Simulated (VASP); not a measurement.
# Cu (Fm-3m) in VASP: further runs, part 2 of 2

VASP 6.6.1. The steps go on from the part before.

## Step 3: Single point, PBEsol

This run uses another cell than the first one, of 11.31 Å³/atom.

The input, INCAR:

```
SYSTEM = Cu
ALGO = Fast
EDIFF = 1E-7
ENCUT = 520
GGA = PS
ISIF = 2
ISMEAR = 0
LASPH = .TRUE.
LCHARG = .FALSE.
LREAL = .FALSE.
LWAVE = .FALSE.
NBANDS = 12
NELM = 60
PREC = Accurate
SIGMA = 0.1
```

The input, KPOINTS:

```
k-points
0
G
  20 20 20
  0 0 0
```

The input, POSCAR:

```
Cu
1.0
    0.0000000000      1.7817061891      1.7817061891
    1.7817061891      0.0000000000      1.7817061891
    1.7817061891      1.7817061891      0.0000000000
Cu
1
Direct
    0.0000000000      0.0000000000      0.0000000000
```

Potentials or basis: VASP PAW PBE potentials, release 64 (Cu).

Launch:

```bash
$ cat potpaw_PBE.64/Cu/POTCAR > POTCAR
$ mpirun -np 1 vasp_std > vasp.out
```

OUTCAR:

```text
SYSTEM = Cu
   EDIFF = 1E-7
   ENCUT = 520
   GGA = PS
   ISIF = 2
   ISMEAR = 0
   LASPH = .TRUE.
   LREAL = .FALSE.
   NELM = 60
   PREC = Accurate

 ion  position               nearest neighbor table
   1  0.000  0.000  0.000-

  LATTYP: Found a face centered cubic cell.
 ALAT       =     3.5634123782

  Lattice vectors:

 A1 = (   0.0000000000,   1.7817061891,   1.7817061891)
 A2 = (   1.7817061891,   0.0000000000,   1.7817061891)
 A3 = (   1.7817061891,   1.7817061891,   0.0000000000)
[... 530 lines left out ...]
      3       4.8568      2.00000
      4       4.9618      2.00000
      5       6.0077      2.00000
      6       6.3029      2.00000
      7      15.4583      0.00000
      8      28.1975      0.00000
      9      30.5811      0.00000
     10      31.7754      0.00000
     11      33.9924      0.00000
     12      35.8065      0.00000

 [... further k-points ...]
[... 5 lines left out ...]
  --------------------------------------------------------------------------------------
  -------------------------------------------------------------------------------------
  Total        0.0557112      0.0557112      0.0557112     -0.0000000     -0.0000000      0.0000000
  in kB        7.8906893      7.8906893      7.8906893     -0.0000000     -0.0000000      0.0000000
  external PRESSURE =       7.8906893 kB  Pullay stress =       0.0000000 kB

 VOLUME and BASIS-vectors are now :
 -----------------------------------------------------------------------------
  energy-cutoff  :      520.00
  volume of cell :       11.31
      direct lattice vectors                 reciprocal lattice vectors
     0.000000000  1.781706189  1.781706189    -0.280629883  0.280629883  0.280629883
     1.781706189  0.000000000  1.781706189     0.280629883 -0.280629883  0.280629883
     1.781706189  1.781706189  0.000000000     0.280629883  0.280629883 -0.280629883

 POSITION                                       TOTAL-FORCE (eV/Angst)
 -----------------------------------------------------------------------------------
      0.00000      0.00000      0.00000         0.000000     -0.000000      0.000000
 -----------------------------------------------------------------------------------
    total drift:                                0.000000      0.000000      0.000000

  FREE ENERGIE OF THE ION-ELECTRON SYSTEM (eV)
  ---------------------------------------------------
  free  energy   TOTEN  =        -4.3099338060 eV

  energy  without entropy=       -4.3086443482  energy(sigma->0) =       -4.30928908
```

OSZICAR:

```text
N       E                     dE             d eps       ncg     rms          rms(c)
DAV:   1     0.418141900922E+02    0.41814E+02   -0.53825E+03  6820   0.155E+03
DAV:   2    -0.407185893995E+01   -0.45886E+02   -0.42316E+02  6320   0.205E+02
DAV:   3    -0.540084082390E+01   -0.13290E+01   -0.13202E+01  7208   0.397E+01
DAV:   4    -0.540868025379E+01   -0.78394E-02   -0.78382E-02  7052   0.271E+00
DAV:   5    -0.540874949986E+01   -0.69246E-04   -0.69246E-04  7280   0.259E-01    0.843E+00
RMM:   6    -0.470259123761E+01    0.70616E+00   -0.36059E+00  7686   0.353E+01    0.461E+00
RMM:   7    -0.432632015813E+01    0.37627E+00   -0.51291E-01  7654   0.128E+01    0.104E+00
RMM:   8    -0.431140369262E+01    0.14916E-01   -0.15345E-02  7866   0.134E+00    0.272E-01
RMM:   9    -0.430989491824E+01    0.15088E-02   -0.28171E-03  8030   0.971E-01    0.211E-02
RMM:  10    -0.430992682547E+01   -0.31907E-04   -0.44377E-04  8046   0.304E-01    0.181E-02
RMM:  11    -0.430993330594E+01   -0.64805E-05   -0.79979E-05  8792   0.101E-01    0.100E-02
RMM:  12    -0.430993353858E+01   -0.23265E-06   -0.92020E-06  8495   0.353E-02    0.502E-04
RMM:  13    -0.430993375869E+01   -0.22010E-06   -0.15624E-06  7629   0.114E-02    0.526E-04
RMM:  14    -0.430993380605E+01   -0.47364E-07   -0.22176E-07  6060   0.523E-03
   1 F= -.43099338E+01 E0= -.43092891E+01  d E =-.128946E-02
```

stdout:

```text
POSCAR found type information on POSCAR Cu
 POSCAR found :  1 types and       1 ions
 scaLAPACK will be used
 -----------------------------------------------------------------------------
|                                                                             |
|                                                                             |
|     You enforced a specific xc type in the INCAR file but a different       |
|     I HOPE YOU KNOW WHAT YOU ARE DOING!                                     |
|                                                                             |
 -----------------------------------------------------------------------------

 LDA part: xc-table for (Slater+PW92), standard interpolation
 POSCAR, INCAR and KPOINTS ok, starting setup
 FFT: planning ... GRIDC
 FFT: planning ... GRID_SOFT
 FFT: planning ... GRID
 WAVECAR not read
 entering main loop
WARNING in EDDRMM: call to ZHEGV failed, returncode =   6  3      7
WARNING in EDDRMM: call to ZHEGV failed, returncode =   6  3      7
```

Wall time 82 s (1 thread of Intel Xeon Platinum 8259CL at 2.50GHz (Skylake/Cascade Lake), shared host); peak memory 0.15 GiB.

What came out:

| Item | Value |
| --- | --- |
| Free energy | -4.3099 eV |
| Pressure | 0.8 GPa |
| Band gap on the k mesh | zero (an odd number of electrons rules out a gap without spin polarisation) |

Caveat: the PAW data sets were made with another functional, which shifts forces and pressure a little.

## Step 4: Single point, PBEsol+D4

This run uses another cell than the first one, of 11.31 Å³/atom.

The input, INCAR:

```
ALGO = Normal ; EDIFF = 1E-6
ENCUT = 520 ; GGA = PS
ISIF = 2 ; ISMEAR = 0
IVDW = 13 ; LASPH = True
LCHARG = False ; LREAL = False
LWAVE = False ; NBANDS = 12
NELM = 60 ; PREC = Accurate
SIGMA = 0.1
```

The input, KPOINTS:

```
k-points
0
Gamma
  20 20 20
```

POSCAR is that of step 3.

Launch:

```bash
$ cat potpaw_PBE.64/Cu/POTCAR > POTCAR
$ mpirun -np 1 vasp_std > vasp.out
```

Run time: 62 s. Hardware: 1 thread of Intel Xeon Platinum 8259CL at 2.50GHz (Skylake/Cascade Lake), shared host; peak memory 0.15 GiB.

Results (log left out):

```yaml
Free_energy: -4.6469 eV
Pressure: -3.5 GPa
Band_gap_on_the_k_mesh: zero (an odd number of electrons rules out a gap without spin polarisation)
Dispersion_energy_per_atom: -0.337 eV
```

Levels at points of the mesh, in eV from the Fermi level:
| k point | band 4 | band 5 | band 6 | band 7 | band 8 | band 9 |
| --- | --- | --- | --- | --- | --- | --- |
| (0.00, 0.00, 0.00) | -3.13 | -2.24 | -2.24 | 22.96 | 25.91 | 25.91 |
| (0.50, 0.00, 0.00) | -1.63 | -1.63 | -1.13 | 3.99 | 21.43 | 22.73 |
| (0.50, 0.50, 0.00) | -1.48 | -1.48 | 1.46 | 7.44 | 13.40 | 13.40 |

Caveat: the cell stands under tension; the PAW data sets were made with another functional, which shifts forces and pressure a little.

## Step 5: The runs side by side

```tsv
level	cell	k mesh	gap on the mesh (eV)	pressure (GPa)
PBEsol	a = 2.530 Å, angles 60.0°, 1 atom	8 × 8 × 8	none	0.0
PBEsol	a = 2.520 Å, angles 60.0°, 1 atom	20 × 20 × 20	none	0.8
PBEsol+D4	a = 2.520 Å, angles 60.0°, 1 atom	20 × 20 × 20	none	-3.5
```

Alike in all rows: task single point; potentials or basis VASP PAW PBE potentials, release 64 (Cu); no spin polarisation; cutoff (eV) 520; smearing gaussian 0.1 eV.

Caveats: some runs use coarse meshes; the PAW data sets were made with another functional, which shifts forces and pressure a little; the cell stands under tension (at least some runs).

Absolute energies hang on the potentials; compare differences alone.
